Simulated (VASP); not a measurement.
# ZnF2 (Pnma) in VASP: single point with PBEsol

Aim: the single point of ZnF2 with PBEsol.

Everything below comes from runs of VASP 6.6.1. Logs are shortened: lines on timing, memory, paths and dates and some standing lists are left out, and cuts for length are marked.

## (1) The cell of the first run

Symmetry: Pnma, No. 62, orthorhombic system. Conventional cell: a = 5.016 Å, b = 3.058 Å, c = 5.939 Å, α = 90.00°, β = 90.00°, γ = 90.00°. Within 2.5 Å of Zn (site symmetry m) lie 9 F at 1.92 to 2.30 Å. F (site symmetry m) has 4 Zn at 1.92 to 2.03 Å and 8 F at 2.29 to 2.47 Å within 2.5 Å. F (site symmetry m) has 5 Zn at 2.03 to 2.30 Å and 10 F at 2.32 to 2.68 Å within 2.7 Å.

## (2) Single point, PBEsol

File INCAR:

```
SYSTEM = ZnF2
PREC = Accurate ; ENCUT = 520
EDIFF = 1E-7 ; ISMEAR = 0
SIGMA = 0.01 ; LREAL = .False.
LASPH = .True. ; NELM = 100
ALGO = Fast ; ISIF = 2
LWAVE = .False. ; LCHARG = .False.
GGA = PS ; NBANDS = 64
```

File KPOINTS:

```
regular mesh
0
Gamma
  6 9 5
  0 0 0
```

File POSCAR:

```
ZnF2
1.0
    5.0157223595      0.0000000000      0.0000000000
    0.0000000000      3.0578861955      0.0000000000
    0.0000000000      0.0000000000      5.9387382965
Zn F
4 8
Direct
    0.2539464217      0.2500000000      0.1152053572
    0.7460535783      0.7500000000      0.8847946428
    0.2460535783      0.7500000000      0.6152053572
    0.7539464217      0.2500000000      0.3847946428
    0.8534147551      0.2500000000      0.0722249972
    0.1465852449      0.7500000000      0.9277750028
    0.6465852449      0.7500000000      0.5722249972
    0.3534147551      0.2500000000      0.4277750028
    0.4768116678      0.2500000000      0.8297629103
    0.5231883322      0.7500000000      0.1702370897
    0.0231883322      0.7500000000      0.3297629103
    0.9768116678      0.2500000000      0.6702370897
```

Potentials or basis: VASP PAW PBE potentials, release 64 (Zn, F).

On the command line:

```console
> cat potpaw_PBE.64/Zn/POTCAR potpaw_PBE.64/F/POTCAR > POTCAR
> mpirun -np 1 vasp_std > vasp.out
```

OUTCAR:

```text
SYSTEM = ZnF2
   PREC = Accurate
   ENCUT = 520
   EDIFF = 1E-7
   ISMEAR = 0
   LREAL = .False.
   LASPH = .True.
   NELM = 100
   ISIF = 2
   GGA = PS

 ion  position               nearest neighbor table
   1  0.254  0.250  0.115-   8 1.92   6 1.97   6 1.97   5 2.03   9 2.03  10 2.07  10 2.07  11 2.30
                            11 2.30   4 2.98   4 2.98
   2  0.746  0.750  0.885-   7 1.92   5 1.97   5 1.97   6 2.03  10 2.03   9 2.07   9 2.07  12 2.30
                            12 2.30   3 2.98   3 2.98
   3  0.246  0.750  0.615-   6 1.92   8 1.97   8 1.97   7 2.03  11 2.03  12 2.07  12 2.07   9 2.30
                             9 2.30   2 2.98   2 2.98
   4  0.754  0.250  0.385-   5 1.92   7 1.97   7 1.97   8 2.03  12 2.03  11 2.07  11 2.07  10 2.30
                            10 2.30   1 2.98   1 2.98
   5  0.853  0.250  0.072-   4 1.92   2 1.97   2 1.97   1 2.03
   6  0.147  0.750  0.928-   3 1.92   1 1.97   1 1.97   2 2.03
   7  0.647  0.750  0.572-   2 1.92   4 1.97   4 1.97   3 2.03
   8  0.353  0.250  0.428-   1 1.92   3 1.97   3 1.97   4 2.03
   9  0.477  0.250  0.830-   1 2.03   2 2.07   2 2.07   3 2.30   3 2.30
  10  0.523  0.750  0.170-   2 2.03   1 2.07   1 2.07   4 2.30   4 2.30
  11  0.023  0.750  0.330-   3 2.03   4 2.07   4 2.07   1 2.30   1 2.30
  12  0.977  0.250  0.670-   4 2.03   3 2.07   3 2.07   2 2.30   2 2.30

  LATTYP: Found a simple orthorhombic cell.
 ALAT       =     3.0578861955
 B/A-ratio  =     1.6402580210
 C/A-ratio  =     1.9421057282

  Lattice vectors:

 A1 = (   0.0000000000,  -3.0578861955,   0.0000000000)
 A2 = (   5.0157223595,   0.0000000000,   0.0000000000)
 A3 = (   0.0000000000,   0.0000000000,   5.9387382965)

Analysis of symmetry for initial positions (statically):
=====================================================================
 Subroutine PRICEL returns:
 Original cell was already a primitive cell.

 Routine SETGRP: Setting up the symmetry group for a
 simple orthorhombic supercell.

 Subroutine GETGRP returns: Found  8 space group operations
 (whereof  2 operations were pure point group operations)
 out of a pool of  8 trial point group operations.

The static configuration has the point symmetry S_2 .
 The point group associated with its full space group is D_2h.

Analysis of symmetry for dynamics (positions and initial velocities):
=====================================================================
 Subroutine PRICEL returns:
 Original cell was already a primitive cell.

 Routine SETGRP: Setting up the symmetry group for a
 simple orthorhombic supercell.

 Subroutine GETGRP returns: Found  8 space group operations
 (whereof  2 operations were pure point group operations)
 out of a pool of  8 trial point group operations.

The dynamic configuration has the point symmetry S_2 .
 The point group associated with its full space group is D_2h.

 Subroutine INISYM returns: Found  8 space group operations
 (whereof  2 operations are pure point group operations),
 and found     1 'primitive' translations

----------------------------------------------------------------------------------------

                                     Primitive cell

  volume of cell :      91.0854

  direct lattice vectors                    reciprocal lattice vectors
     5.015722359  0.000000000  0.000000000     0.199373077  0.000000000  0.000000000
     0.000000000  3.057886196  0.000000000     0.000000000  0.327023289  0.000000000
     0.000000000  0.000000000  5.938738297     0.000000000  0.000000000  0.168385935

  length of vectors
     5.015722359  3.057886196  5.938738297     0.199373077  0.327023289  0.168385935

  position of ions in fractional coordinates (direct lattice)
     0.253946422  0.250000000  0.115205357
     0.746053578  0.750000000  0.884794643
     0.246053578  0.750000000  0.615205357
     0.753946422  0.250000000  0.384794643
     0.853414755  0.250000000  0.072224997
     0.146585245  0.750000000  0.927775003
     0.646585245  0.750000000  0.572224997
     0.353414755  0.250000000  0.427775003
     0.476811668  0.250000000  0.829762910
     0.523188332  0.750000000  0.170237090
     0.023188332  0.750000000  0.329762910
     0.976811668  0.250000000  0.670237090

  ion indices of the primitive-cell ions
   primitive index   ion index
                 1           1
                 2           2
                 3           3
                 4           4
                 5           5
                 6           6
                 7           7
                 8           8
                 9           9
                10          10
                11          11
                12          12

----------------------------------------------------------------------------------------

 KPOINTS: regular mesh

Automatic generation of k-mesh.
 Grid dimensions read from file:
 generate k-points for:    6    9    5

 Generating k-lattice:

  Cartesian coordinates                     Fractional coordinates (reciprocal lattice)
     0.033228846  0.000000000  0.000000000     0.166666667  0.000000000  0.000000000
     0.000000000  0.036335921  0.000000000     0.000000000  0.111111111  0.000000000
     0.000000000  0.000000000  0.033677187     0.000000000  0.000000000  0.200000000

  Length of vectors
     0.033228846  0.036335921  0.033677187

  Shift w.r.t. Gamma in fractional coordinates (k-lattice)
     0.000000000  0.000000000  0.000000000

 Subroutine IBZKPT returns following result:
 ===========================================

 Found     60 irreducible k-points:

 Following reciprocal coordinates:
            Coordinates               Weight
  0.000000  0.000000  0.000000      1.000000
  0.166667  0.000000  0.000000      2.000000
  0.333333  0.000000  0.000000      2.000000
  0.500000  0.000000  0.000000      1.000000
  0.000000  0.111111  0.000000      2.000000
  0.166667  0.111111  0.000000      4.000000
[... 16 lines left out ...]
  0.333333  0.000000  0.200000      4.000000
  0.500000  0.000000  0.200000      2.000000
 [... further k-points ...]
   k-points           NKPTS =     60   k-points in BZ     NKDIM =     60   number of bands    NBANDS=     64
   number of dos      NEDOS =    301   number of ions     NIONS =     12
   total plane-waves  NPLWV =  46080
   dimension x,y,z NGX =    40 NGY =   24 NGZ =   48
   dimension x,y,z NGXF=    80 NGYF=   48 NGZF=   96
   ions per type =               4   8
   NGX,Y,Z   is equivalent  to a cutoff of  13.26, 13.05, 13.44 a.u.
   NGXF,Y,Z  is equivalent  to a cutoff of  26.52, 26.10, 26.87 a.u.
 SYSTEM =  ZnF2
   PREC   = accura    normal or accurate (medium, high low for compatibility)
   ISTART =      0    job   : 0-new  1-cont  2-samecut
   ICHARG =      2    charge: 1-file 2-atom 10-const
   ISPIN  =      1    spin polarized calculation?
   LNONCOLLINEAR =      F non collinear calculations
   LSORBIT =      F    spin-orbit coupling
   LASPH  =      T    aspherical Exc in radial PAW
   ENCUT  =  520.0 eV  38.22 Ry    6.18 a.u.   9.33  5.69 11.04*2*pi/ulx,y,z
   NELM   =    100;   NELMIN=  2; NELMDL= -5     # of ELM steps
   EDIFF  = 0.1E-06   stopping-criterion for ELM
   LREAL  =      F    real-space projection
   EDIFFG = 0.1E-05   stopping-criterion for IOM
   NSW    =      0    number of steps for IOM
   IBRION =     -1    ionic relax: 0-MD 1-quasi-New 2-CG
   NFREE  =      0    steps in history (QN), initial steepest desc. (CG)
   ISIF   =      2    stress and relaxation
   ISYM   =      2    0-nonsym 1-usesym 2-fastsym
   POTIM  = 0.5000    time-step for ionic-motion
   TEBEG  =    0.0;   TEEND  =   0.0 temperature during run
   PSTRESS=    0.0 pullay stress
   NELECT =     104.0000    total number of electrons
   NUPDOWN=      -1.0000    fix difference up-down
   EMIN   =  10.00;   EMAX   =-10.00  energy-range for DOS
   EFERMI =   0.00;   METHOD = LEGACY
   ISMEAR =     0;   SIGMA  =   0.01  broadening in eV -4-tet -1-fermi 0-gaus
   EFERMI_NEDOS =   21; number of points for ismear=-14 and -15
   IALGO  =     68    algorithm
   IMIX   =      4    mixing-type and parameters
     AMIX     =   0.40;   BMIX     =  1.00
     AMIX_MAG =   1.60;   BMIX_MAG =  1.00
  volume/ion in A,a.u.               =       7.59        51.22
  Fermi-wavevector in a.u.,A,eV,Ry     =   1.711077  3.233467 39.834937  2.927785
  Thomas-Fermi vector in A             =   2.789258
   LORBIT       =      0    0 simple, 1 ext, 2 COOP (PROOUT), +10 PAW based schemes
   GGA     = PS    functional components
   LHFCALC =     F    Hartree Fock is set to
   AEXX    =    0.0000 exact exchange contribution
   IVDW    =     0    specifies the selected vdW correction
   LEPSILON=     F    determine dielectric tensor
   LRPA    =     F    only Hartree local field effects (RPA)
 non-spin polarized calculation
 RMM-DIIS sequential band-by-band and
 Gauss-broadening in eV      SIGMA  =   0.01
  energy-cutoff  :      520.00
  volume of cell :       91.09
 maximum number of plane-waves:      2487
 NGX is ok and might be reduce to    40
   NGX = 19   NGY = 11   NGZ = 23

 number of electron     104.0000043 magnetization

 Free energy of the ion-electron system (eV)
  ---------------------------------------------------
  ext. energy  EPLUGINS =         0.00000000
  ---------------------------------------------------
  free energy    TOTEN  =       -43.79407217 eV

  energy without entropy =      -43.79407217  energy(sigma->0) =      -43.79407217

 E-fermi :   2.2716     XC(G=0): -13.3716

 val. band max:        2.2136734232   @ k =   0.0000   0.3333   0.0000
 cond. band min:       6.9382435980   @ k =   0.0000   0.0000   0.0000
 fundamental gap:      4.7245701748
 Fermi energy:         2.2716005192

 k-point     1 :       0.0000    0.0000    0.0000
  band No.  band energies     occupation
      1     -21.5220      2.00000
      2     -20.4700      2.00000
      3     -19.8737      2.00000
      4     -19.5284      2.00000
      5     -19.3377      2.00000
      6     -18.7325      2.00000
[... 1597 lines left out ...]
     63      17.9656      0.00000
     64      17.9706      0.00000

 [... further k-points ...]

------------------------ aborting loop because EDIFF is reached ----------------------------------------

  FORCE on cell =-STRESS in cart. coord.  units (eV):
  Direction    XX          YY          ZZ          XY          YZ          ZX
  --------------------------------------------------------------------------------------
  -------------------------------------------------------------------------------------
  Total       32.2809331     32.4234233     32.6151922      0.0000000      0.0000000      0.0000000
  in kB      567.8160541    570.3224327    573.6956148      0.0000000      0.0000000      0.0000000
  external PRESSURE =     570.6113672 kB  Pullay stress =       0.0000000 kB

 VOLUME and BASIS-vectors are now :
 -----------------------------------------------------------------------------
  energy-cutoff  :      520.00
  volume of cell :       91.09
      direct lattice vectors                 reciprocal lattice vectors
     5.015722359  0.000000000  0.000000000     0.199373077  0.000000000  0.000000000
     0.000000000  3.057886196  0.000000000     0.000000000  0.327023289  0.000000000
     0.000000000  0.000000000  5.938738297     0.000000000  0.000000000  0.168385935

 POSITION                                       TOTAL-FORCE (eV/Angst)
 -----------------------------------------------------------------------------------
      1.27372      0.76447      0.68417        -0.015482      0.000000      0.027486
      3.74200      2.29341      5.25456         0.015482      0.000000     -0.027486
      1.23414      2.29341      3.65354         0.015482     -0.000000      0.027486
      3.78159      0.76447      2.28519        -0.015482      0.000000     -0.027486
      4.28049      0.76447      0.42893         0.008014     -0.000000     -0.009189
      0.73523      2.29341      5.50981        -0.008014     -0.000000      0.009189
      3.24309      2.29341      3.39829        -0.008014     -0.000000     -0.009189
      1.77263      0.76447      2.54044         0.008014      0.000000      0.009189
      2.39155      0.76447      4.92774        -0.019361      0.000000     -0.052269
      2.62417      2.29341      1.01099         0.019361      0.000000      0.052269
      0.11631      2.29341      1.95838         0.019361      0.000000     -0.052269
      4.89942      0.76447      3.98036        -0.019361      0.000000      0.052269
 -----------------------------------------------------------------------------------
    total drift:                                0.000000      0.000000      0.000000

  FREE ENERGIE OF THE ION-ELECTRON SYSTEM (eV)
  ---------------------------------------------------
  free  energy   TOTEN  =       -43.7940721722 eV

  energy  without entropy=      -43.7940721722  energy(sigma->0) =      -43.79407217
```

Run time: 6.4 min. Hardware: 1 thread of Intel Xeon Platinum 8488C (Sapphire Rapids), shared host; peak memory 0.36 GiB.

What came out:

```yaml
Free_energy: -43.7941 eV
Pressure: 57.1 GPa
Largest_force: 0.056 eV/Å
Band_gap_on_the_k_mesh: 4.72 eV (least direct gap 4.74 eV)
```

Forces on the atoms (eV/Å):
```
Zn  -0.015  0.000  0.027
Zn   0.015  0.000 -0.027
Zn   0.015  0.000  0.027
Zn  -0.015  0.000 -0.027
F    0.008  0.000 -0.009
F   -0.008  0.000  0.009
F   -0.008  0.000 -0.009
F    0.008  0.000  0.009
F   -0.019  0.000 -0.052
F    0.019  0.000  0.052
F    0.019  0.000 -0.052
F   -0.019  0.000  0.052
```

Stress tensor (GPa, compression positive):
```
56.78  0.00  0.00
 0.00 57.03  0.00
 0.00  0.00 57.37
```

Levels at points of the mesh, in eV from the valence-band top:
| k point | band 48 | band 49 | band 50 | band 51 | band 52 | band 53 | band 54 | band 55 | band 56 | band 57 |
| --- | --- | --- | --- | --- | --- | --- | --- | --- | --- | --- |
| (0.00, 0.00, 0.00) | -0.38 | -0.29 | -0.29 | -0.28 | -0.01 | 4.72 | 8.33 | 9.76 | 10.02 | 11.22 |
| (0.50, 0.00, 0.00) | -0.42 | -0.40 | -0.40 | -0.30 | -0.30 | 7.22 | 7.22 | 9.15 | 9.15 | 12.07 |

Caveat: the cell stands under pressure; the PAW data sets were made with another functional, which shifts forces and pressure a little; an odd mesh through Γ misses points on the zone boundary, where band edges can lie.
